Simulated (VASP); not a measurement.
Write the native input for VASP 6.6.1 that does the following.

- Task: relaxation of cell and atoms
- Functional: PBE
- Potentials or basis: VASP PAW PBE potentials, release 64 (Li_sv, H, N)
- Cutoff: 600 eV
- k mesh: 6 × 6 × 4
- Occupations: gaussian, width 0.1 eV
- Spin: no spin polarisation
- Dipole correction: no
- Further INCAR settings: ALGO = Normal; EDIFF = 1e-06; IBRION = 2; EDIFFG = -0.04; NSW = 90; ISIF = 3

The structure of Li4HN lies in POSCAR:

```
Li4HN
1.0
    4.6422983079      0.0000000000      0.0000000000
   -2.3211491540      4.0203482667      0.0000000000
    0.0000000000      0.0000000000      6.3743735878
Li H N
8 2 2
Direct
    0.3333333333      0.6666666667      0.0000000000
    0.6666666667      0.3333333333      0.0000000000
    0.5000000000      0.0000000000      0.2830000000
    0.5000000000      0.5000000000      0.2830000000
    0.0000000000      0.5000000000      0.2830000000
    0.0000000000      0.5000000000      0.7170000000
    0.5000000000      0.5000000000      0.7170000000
    0.5000000000      0.0000000000      0.7170000000
    0.0000000000      0.0000000000      0.5000000000
    0.0000000000      0.0000000000      0.0000000000
    0.3333333333      0.6666666667      0.5000000000
    0.6666666667      0.3333333333      0.5000000000
```

One way to write it, as run:

INCAR

```
PREC = Accurate
ENCUT = 600
EDIFF = 1E-6
ISMEAR = 0
SIGMA = 0.1
LREAL = False
LASPH = True
NELM = 100
ALGO = Normal
ISIF = 3
LWAVE = False
LCHARG = False
GGA = PE
IBRION = 2
NSW = 90
EDIFFG = -0.04
```

KPOINTS

```
regular mesh
0
Gamma
  6 6 4
```

Potentials or basis: VASP PAW PBE potentials, release 64 (Li_sv, H, N).

The run is started by

```bash
$ cat potpaw_PBE.64/Li_sv/POTCAR potpaw_PBE.64/H/POTCAR potpaw_PBE.64/N/POTCAR > POTCAR
$ mpirun -np 1 vasp_std > vasp.out
```

Results of the run:

The relaxed volume is 15.31 Å³/atom and the relaxed cell is a = 5.390 Å, b = 5.390 Å, c = 7.302 Å, α = 90.00°, β = 90.00°, γ = 120.00°. The space group after relaxing (to 0.1 Å) is P6/mmm (No. 191). The energy gained by relaxing is 388.3 meV/atom, the ionic steps are 10 and the pressure after relaxing is 0.2 GPa. The largest force after relaxing is 0.038 eV/Å and the band gap on the k mesh is zero (bands 18 and 19 overlap by 0.07 eV).

Caveat: the cutoff is under 1.25 times the usual one of these potentials, so pressure, stress and relaxed cells hold a basis-set (Pulay) error; the volume moved by over 15 % at a fixed basis, so the end points are rough; semilocal functionals underestimate gaps, and a narrow one can read as zero.

Wall time 4.7 min on 1 thread of Intel(R) Xeon(R) 6975P-C (Granite Rapids), on a shared host, peak memory 0.31 GiB.
